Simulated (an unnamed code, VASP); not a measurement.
# One calculation of ZrO2, two programs

The input POSCAR:

```
ZrO2
1.0
    0.0000000000      2.4454697576      2.5447135875
    2.4454697576      0.0000000000      2.5447135875
    2.4454697576      2.4454697576      0.0000000000
Zr O
1 2
Direct
    0.0000000000      0.0000000000      0.0000000000
    0.2500000000      0.2500000000      0.2500000000
    0.7500000000      0.7500000000      0.7500000000
```

The input INCAR.step1:

```
SYSTEM = ZrO2
  PREC = Accurate
  ENCUT = 520
  ISMEAR = 0
  SIGMA = 0.01
  LREAL = .FALSE.
  LASPH = .TRUE.
  NELM = 100
  NBANDS = 19
  GGA = PE
  ALGO = Normal
  EDIFF = 1E-4
  LWAVE = .TRUE.
  LCHARG = .FALSE.
```

Contents of INCAR.step2:

```
SYSTEM = ZrO2
  PREC = Accurate
  ENCUT = 520
  EDIFF = 1E-7
  ISMEAR = 0
  SIGMA = 0.01
  LREAL = .FALSE.
  LASPH = .TRUE.
  NELM = 100
  ALGO = Normal
  ISIF = 2
  LWAVE = .FALSE.
  LCHARG = .TRUE.
  METAGGA = R2SCAN
  LMIXTAU = .TRUE.
  LELF = .TRUE.
  LVHAR = .TRUE.
  NBANDS = 19
  ISTART = 1
```

KPOINTS

```
Automatic mesh
0
G
  8 8 8
  0 0 0
```

Input for the unnamed code:

```yaml
crystal:
  lattice:
    - [0.0, 2.4454697576, 2.5447135875]
    - [2.4454697576, 0.0, 2.5447135875]
    - [2.4454697576, 2.4454697576, 0.0]
  atoms:
    - { symbol: Zr, position: [0.0, 0.0, 0.0] }
    - { symbol: O, position: [0.25, 0.25, 0.25] }
    - { symbol: O, position: [0.75, 0.75, 0.75] }
kpoints:
  mp_grid: { grid: [8, 8, 8] }
  band_path:
    path:
      - [0.0, 0.0, 0.0]
      - [0.5, 0.0, 0.5]
      - [0.625, 0.25, 0.625]
      - [0.375, 0.375, 0.75]
      - [0.5, 0.5, 0.5]
      - [0.5, 0.25, 0.75]
    npoints: 1
hamiltonian:
  xc: r2scan
scf:
  occupations: { method: fixed }
  n_extra_bands: 4
output:
  forces: true
  stress: true
  eigenvalues: true
```

Change from the starting cell: biaxial_xy strain -3.9%.

Alike in both runs: task single point; functional r2SCAN; k mesh 8 × 8 × 8; no spin polarisation.

```csv
,VASP,unnamed code
version,VASP 6.6.1,unnamed code
potentials or method,"VASP PAW PBE potentials, release 64 (Zr_sv, O)","plane waves, PAW"
plane-wave cutoff (eV),520,500
occupations,"gaussian, width 0.01 eV",fixed
valence electrons in the cell,24,24
```

The unnamed code gave:

* gap on the k mesh at the Fermi level (eV): 3.69
* pressure (GPa): 24.2
* traceless stress, the component that is largest in VASP (GPa): -13.58

Question: Which values does VASP return?

Answer: gap on the k mesh at the Fermi level (eV): 3.67; pressure (GPa): 24.7; traceless stress, the component that is largest in VASP (GPa): -13.56.

VASP's potentials were made for PBE, not for r2SCAN.
